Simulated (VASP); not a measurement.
# CaMg2 (P-62m) in VASP: relaxation of volume and atoms at fixed shape with LDA

Aim: the relaxation of volume and atoms at fixed shape of CaMg2 with LDA.

Everything below comes from runs of VASP 6.6.1. Logs are shortened: lines on timing, memory, paths and dates and some standing lists are left out, and cuts for length are marked.

**1. The cell of the first run**

Symmetry: P-62m, No. 189, hexagonal system. The conventional cell has a = 6.005 Å, b = 6.005 Å, c = 5.535 Å, α = 90.00°, β = 90.00°, γ = 120.00°. Within 4.6 Å of Ca (site symmetry -6) lie 9 Mg at 3.46 to 3.47 Å and 3 Ca at 3.47 Å. Within 4.2 Å of Mg (site symmetry m2m) lie 8 Mg at 3.21 to 3.60 Å and 4 Ca at 3.46 Å. Within 4.4 Å of Mg (site symmetry -62m) lie 6 Mg at 3.33 Å and 6 Ca at 3.47 Å.

**2. Relaxation of volume and atoms at fixed shape, LDA**

INCAR reads:

```
PREC     = Accurate       # precision mode
ENCUT    = 600            # plane-wave cutoff, eV
EDIFF    = 1E-7           # SCF threshold, eV
ISMEAR   = -1             # smearing method
SIGMA    = 0.05           # smearing width, eV
LREAL    = F              # projectors in reciprocal space
LASPH    = T              # aspherical terms in the spheres
NELM     = 120            # most SCF steps
ALGO     = Normal         # electronic algorithm
ISIF     = 8              # what is computed and relaxed
LWAVE    = F              # write WAVECAR
LCHARG   = F              # write CHGCAR
GGA      = CA             # functional
IBRION   = 2              # ionic algorithm
NSW      = 80             # ionic steps
EDIFFG   = -0.02          # ionic threshold
GGA_COMPAT= F            
NELMIN   = 4
```

KPOINTS reads:

```
regular mesh
0
Gamma
  5 5 5
```

POSCAR reads:

```
CaMg2
1.0
    6.0045540000      0.0000000000      0.0000000000
   -3.0022770000      5.2000960000      0.0000000000
    0.0000000000      0.0000000000      5.5348020000
Ca Mg
2 4
Direct
    0.3333333333      0.6666666667      0.5000000000
    0.6666666667      0.3333333333      0.5000000000
    0.6915410000      0.0000000000      0.0000000000
    0.0000000000      0.6915410000      0.0000000000
    0.3084590000      0.3084590000      0.0000000000
    0.0000000000      0.0000000000      0.5000000000
```

Potentials or basis: VASP PAW LDA potentials, release 64 (Ca_sv, Mg).

Run with:

```console
cat potpaw_LDA.64/Ca_sv/POTCAR potpaw_LDA.64/Mg/POTCAR > POTCAR
mpirun -np 1 vasp_std > vasp.out
```

OUTCAR:

```text
PREC = Accurate
   ENCUT = 600
   EDIFF = 1E-7
   ISMEAR = -1
   LREAL = F
   LASPH = T
   NELM = 120
   ISIF = 8
   GGA = CA
   IBRION = 2
   NSW = 80
   EDIFFG = -0.02
   NELMIN = 4

 ion  position               nearest neighbor table
   1  0.333  0.667  0.500-
   2  0.667  0.333  0.500-
   3  0.692  0.000  0.000-   5 3.21   4 3.21   6 3.33   6 3.33   4 3.60   5 3.60   5 3.60   4 3.60

   4  0.000  0.692  0.000-   5 3.21   3 3.21   6 3.33   6 3.33   3 3.60   5 3.60   5 3.60   3 3.60

   5  0.308  0.308  0.000-   4 3.21   3 3.21   6 3.33   6 3.33   3 3.60   4 3.60   4 3.60   3 3.60

   6  0.000  0.000  0.500-   4 3.33   5 3.33   4 3.33   5 3.33   3 3.33   3 3.33

  LATTYP: Found a hexagonal cell.
 ALAT       =     6.0045540000
 C/A-ratio  =     0.9217673786

  Lattice vectors:

 A1 = (   6.0045540000,   0.0000000000,   0.0000000000)
 A2 = (  -3.0022770000,   5.2000960000,   0.0000000000)
 A3 = (   0.0000000000,   0.0000000000,   5.5348020000)

Analysis of symmetry for initial positions (statically):
=====================================================================
 Subroutine PRICEL returns:
 Original cell was already a primitive cell.

 Routine SETGRP: Setting up the symmetry group for a
 hexagonal supercell.

 Subroutine GETGRP returns: Found 12 space group operations
 (whereof 12 operations were pure point group operations)
 out of a pool of 24 trial point group operations.

The static configuration has the point symmetry D_3h.

Analysis of symmetry for dynamics (positions and initial velocities):
=====================================================================
 Subroutine PRICEL returns:
 Original cell was already a primitive cell.

 Routine SETGRP: Setting up the symmetry group for a
 hexagonal supercell.

 Subroutine GETGRP returns: Found 12 space group operations
 (whereof 12 operations were pure point group operations)
 out of a pool of 24 trial point group operations.

The dynamic configuration has the point symmetry D_3h.

 Subroutine INISYM returns: Found 12 space group operations
 (whereof 12 operations are pure point group operations),
 and found     1 'primitive' translations

----------------------------------------------------------------------------------------

                                     Primitive cell

  volume of cell :     172.8201

  direct lattice vectors                    reciprocal lattice vectors
     6.004554000  0.000000000  0.000000000     0.166540263  0.096152071  0.000000000
    -3.002277000  5.200096000  0.000000000     0.000000000  0.192304142  0.000000000
     0.000000000  0.000000000  5.534802000     0.000000000  0.000000000  0.180674937

  length of vectors
     6.004554000  6.004553738  5.534802000     0.192304134  0.192304142  0.180674937

  position of ions in fractional coordinates (direct lattice)
     0.333333333  0.666666667  0.500000000
     0.666666667  0.333333333  0.500000000
     0.691541000  0.000000000  0.000000000
     1.000000000  0.691541000  0.000000000
     0.308459000  0.308459000  0.000000000
     0.000000000  0.000000000  0.500000000

  ion indices of the primitive-cell ions
   primitive index   ion index
                 1           1
                 2           2
                 3           3
                 4           4
                 5           5
                 6           6

----------------------------------------------------------------------------------------

 KPOINTS: regular mesh

Automatic generation of k-mesh.
 Grid dimensions read from file:
 generate k-points for:    5    5    5

 Generating k-lattice:

  Cartesian coordinates                     Fractional coordinates (reciprocal lattice)
     0.033308053  0.019230414  0.000000000     0.200000000  0.000000000  0.000000000
     0.000000000  0.038460828  0.000000000     0.000000000  0.200000000  0.000000000
     0.000000000  0.000000000  0.036134987     0.000000000  0.000000000  0.200000000

  Length of vectors
     0.038460827  0.038460828  0.036134987

  Shift w.r.t. Gamma in fractional coordinates (k-lattice)
     0.000000000  0.000000000  0.000000000

 Subroutine IBZKPT returns following result:
 ===========================================

 Found     15 irreducible k-points:

 Following reciprocal coordinates:
            Coordinates               Weight
  0.000000  0.000000  0.000000      1.000000
  0.200000  0.000000  0.000000      6.000000
  0.400000 -0.000000  0.000000      6.000000
  0.200000  0.200000  0.000000      6.000000
  0.400000  0.200000  0.000000      6.000000
  0.000000  0.000000  0.200000      2.000000
  0.200000  0.000000  0.200000     12.000000
  0.400000 -0.000000  0.200000     12.000000
  0.200000  0.200000  0.200000     12.000000
  0.400000  0.200000  0.200000     12.000000
  0.000000  0.000000  0.400000      2.000000
  0.200000  0.000000  0.400000     12.000000
  0.400000 -0.000000  0.400000     12.000000
  0.200000  0.200000  0.400000     12.000000
  0.400000  0.200000  0.400000     12.000000
   k-points           NKPTS =     15   k-points in BZ     NKDIM =     15   number of bands    NBANDS=     18
   number of dos      NEDOS =    301   number of ions     NIONS =      6
   total plane-waves  NPLWV = 110592
   dimension x,y,z NGX =    48 NGY =   48 NGZ =   48
   dimension x,y,z NGXF=    96 NGYF=   96 NGZF=   96
   ions per type =               2   4
   NGX,Y,Z   is equivalent  to a cutoff of  13.29, 13.29, 14.42 a.u.
   NGXF,Y,Z  is equivalent  to a cutoff of  26.58, 26.58, 28.84 a.u.
 SYSTEM =  unknown system
   PREC   = accura    normal or accurate (medium, high low for compatibility)
   ISTART =      0    job   : 0-new  1-cont  2-samecut
   ICHARG =      2    charge: 1-file 2-atom 10-const
   ISPIN  =      1    spin polarized calculation?
   LNONCOLLINEAR =      F non collinear calculations
   LSORBIT =      F    spin-orbit coupling
   LASPH  =      T    aspherical Exc in radial PAW
   ENCUT  =  600.0 eV  44.10 Ry    6.64 a.u.  11.99 11.99 11.05*2*pi/ulx,y,z
   NELM   =    120;   NELMIN=  4; NELMDL= -5     # of ELM steps
   EDIFF  = 0.1E-06   stopping-criterion for ELM
   LREAL  =      F    real-space projection
   EDIFFG = -.2E-01   stopping-criterion for IOM
   NSW    =     80    number of steps for IOM
   IBRION =      2    ionic relax: 0-MD 1-quasi-New 2-CG
   NFREE  =      1    steps in history (QN), initial steepest desc. (CG)
   ISIF   =      8    stress and relaxation
   ISYM   =      2    0-nonsym 1-usesym 2-fastsym
   POTIM  = 0.5000    time-step for ionic-motion
   TEBEG  =    0.0;   TEEND  =   0.0 temperature during run
   PSTRESS=    0.0 pullay stress
   NELECT =      28.0000    total number of electrons
   NUPDOWN=      -1.0000    fix difference up-down
   EMIN   =  10.00;   EMAX   =-10.00  energy-range for DOS
   EFERMI =   0.00;   METHOD = LEGACY
   ISMEAR =    -1;   SIGMA  =   0.05  broadening in eV -4-tet -1-fermi 0-gaus
   EFERMI_NEDOS =   21; number of points for ismear=-14 and -15
   IALGO  =     38    algorithm
   IMIX   =      4    mixing-type and parameters
     AMIX     =   0.40;   BMIX     =  1.00
     AMIX_MAG =   1.60;   BMIX_MAG =  1.00
  volume/ion in A,a.u.               =      28.80       194.37
  Fermi-wavevector in a.u.,A,eV,Ry     =   0.892475  1.686533 10.837201  0.796512
  Thomas-Fermi vector in A             =   2.014429
   LORBIT       =      0    0 simple, 1 ext, 2 COOP (PROOUT), +10 PAW based schemes
   GGA     = CA    functional components
   LHFCALC =     F    Hartree Fock is set to
   AEXX    =    0.0000 exact exchange contribution
   IVDW    =     0    specifies the selected vdW correction
   LEPSILON=     F    determine dielectric tensor
   LRPA    =     F    only Hartree local field effects (RPA)
 conjugate gradient relaxation of ions
 non-spin polarized calculation
  energy-cutoff  :      600.00
  volume of cell :      172.82
 maximum number of plane-waves:      5787
 NGX is ok and might be reduce to    48

--------------------------------------- Ionic step        1  -------------------------------------------

 number of electron      28.0000001 magnetization

 Free energy of the ion-electron system (eV)
  ---------------------------------------------------
  ext. energy  EPLUGINS =         0.00000000
  ---------------------------------------------------
  free energy    TOTEN  =       -11.71927932 eV

  energy without entropy =      -11.68369967  energy(sigma->0) =      -11.70148949

------------------------ aborting loop because EDIFF is reached ----------------------------------------

  FORCE on cell =-STRESS in cart. coord.  units (eV):
  Direction    XX          YY          ZZ          XY          YZ          ZX
  --------------------------------------------------------------------------------------
  -------------------------------------------------------------------------------------
  Total       -2.0185392     -2.0185390     -3.2348068      0.0000000      0.0000000      0.0000000
  in kB      -18.7134372    -18.7134350    -29.9891891      0.0000000      0.0000000      0.0000000
  external PRESSURE =     -22.4720204 kB  Pullay stress =       0.0000000 kB

 VOLUME and BASIS-vectors are now :
 -----------------------------------------------------------------------------
  energy-cutoff  :      600.00
  volume of cell :      172.82
      direct lattice vectors                 reciprocal lattice vectors
     6.004554000  0.000000000  0.000000000     0.166540263  0.096152071  0.000000000
    -3.002277000  5.200096000  0.000000000     0.000000000  0.192304142  0.000000000
     0.000000000  0.000000000  5.534802000     0.000000000  0.000000000  0.180674937
[... 161 lines left out ...]
 POSITION                                       TOTAL-FORCE (eV/Angst)
 -----------------------------------------------------------------------------------
     -0.00000      3.36695      2.68775        -0.000000      0.000000     -0.000000
      2.91586      1.68347      2.68775        -0.000000     -0.000000     -0.000000
      1.11209      5.05042      5.37549        -0.043950      0.000000      0.000000
      3.81775      3.48831      0.00000         0.021975     -0.038062     -0.000000
      0.90189      1.56211      0.00000         0.021975      0.038062     -0.000000
     -2.91586      5.05042      2.68775        -0.000000      0.000000     -0.000000
 -----------------------------------------------------------------------------------
    total drift:                                0.000000      0.000000     -0.000000

  FREE ENERGIE OF THE ION-ELECTRON SYSTEM (eV)
  ---------------------------------------------------
  free  energy   TOTEN  =       -11.8282887654 eV

  energy  without entropy=      -11.7923717705  energy(sigma->0) =      -11.81033027

--------------------------------------- Ionic step        6  -------------------------------------------

 number of electron      28.0000002 magnetization

 Free energy of the ion-electron system (eV)
  ---------------------------------------------------
  ext. energy  EPLUGINS =         0.00000000
  ---------------------------------------------------
  free energy    TOTEN  =       -11.82907300 eV

  energy without entropy =      -11.79327260  energy(sigma->0) =      -11.81117280

 E-fermi :   2.5181     XC(G=0):  -8.7161

 val. band max:        2.5073213484   @ k =   0.0000   0.0000   0.4000
 cond. band min:       2.5389643552   @ k =   0.0000   0.0000   0.0000
 fundamental gap:      0.0316430068
 Fermi energy:         2.5180961785

 k-point     1 :       0.0000    0.0000    0.0000
  band No.  band energies     occupation
      1     -38.3892      2.00000
      2     -38.3392      2.00000
      3     -19.8320      2.00000
      4     -19.8320      2.00000
      5     -19.7156      2.00000
      6     -19.6554      2.00000
[... 10 lines left out ...]
     17       2.5390      0.79429
     18       3.7952      0.00000
[... 314 lines left out ...]
 POSITION                                       TOTAL-FORCE (eV/Angst)
 -----------------------------------------------------------------------------------
     -0.00000      3.36669      2.68754         0.000000     -0.000000     -0.000000
      2.91564      1.68335      2.68754         0.000000     -0.000000     -0.000000
      4.01930      0.00000      0.00000        -0.019076     -0.000000     -0.000000
     -2.00965      3.48081      0.00000         0.009538     -0.016521     -0.000000
      0.90599      1.56923      0.00000         0.009538      0.016521      0.000000
      5.83128      0.00000      2.68754         0.000000     -0.000000     -0.000000
 -----------------------------------------------------------------------------------
    total drift:                                0.000000      0.000000     -0.000000

  FREE ENERGIE OF THE ION-ELECTRON SYSTEM (eV)
  ---------------------------------------------------
  free  energy   TOTEN  =       -11.8290729953 eV

  energy  without entropy=      -11.7932726048  energy(sigma->0) =      -11.81117280

 reached required accuracy - stopping structural energy minimisation
```

Run time: 2.5 min. Hardware: 1 thread of Intel Xeon 8481C, shared host; peak memory 0.29 GiB.

What came out:

```yaml
Free_energy: -11.8291 eV
Relaxed_volume: 26.38 Å³/atom
Relaxed_cell: a = 5.831 Å, b = 5.831 Å, c = 5.375 Å, α = 90.00°, β = 90.00°, γ = 120.00°
Space_group_after_relaxing_to_0.1_Å: P-62m (No. 189)
Energy_gained_by_relaxing: 18.3 meV/atom
Ionic_steps: 6
Pressure_after_relaxing: 0.0 GPa
Largest_force_after_relaxing: 0.019 eV/Å
Band_gap_on_the_k_mesh: zero (bands 14 and 15 overlap by 0.35 eV)
```

Forces in eV/Å, atoms in the order of the input:
```
Ca   0.000  0.000  0.000
Ca   0.000  0.000  0.000
Mg  -0.019  0.000  0.000
Mg   0.010 -0.017  0.000
Mg   0.010  0.017  0.000
Mg   0.000  0.000  0.000
```

Step by step:
```csv
step,energy change (eV),largest force (eV/Å),pressure (GPa),volume (Å³)
1,0.0000,0.0308,-2.25,172.82
2,-0.0968,0.0451,-0.81,162.91
3,-0.1086,0.0520,-0.04,158.61
4,-0.1086,0.0525,0.01,158.33
5,-0.1090,0.0439,0.01,158.32
6,-0.1098,0.0191,0.01,158.29
```

Final structure:
```
Ca Mg
1.0
     5.83128    0.00000    0.00000
    -2.91564    5.05004    0.00000
     0.00000    0.00000    5.37509
Ca Mg
2 4
Direct
  0.33333 0.66667 0.50000
  0.66667 0.33333 0.50000
  0.68926 0.00000 0.00000
  0.00000 0.68926 0.00000
  0.31074 0.31074 0.00000
  0.00000 0.00000 0.50000
```

The gap in the log of VASP goes by the Fermi energy; the results here count the filled bands.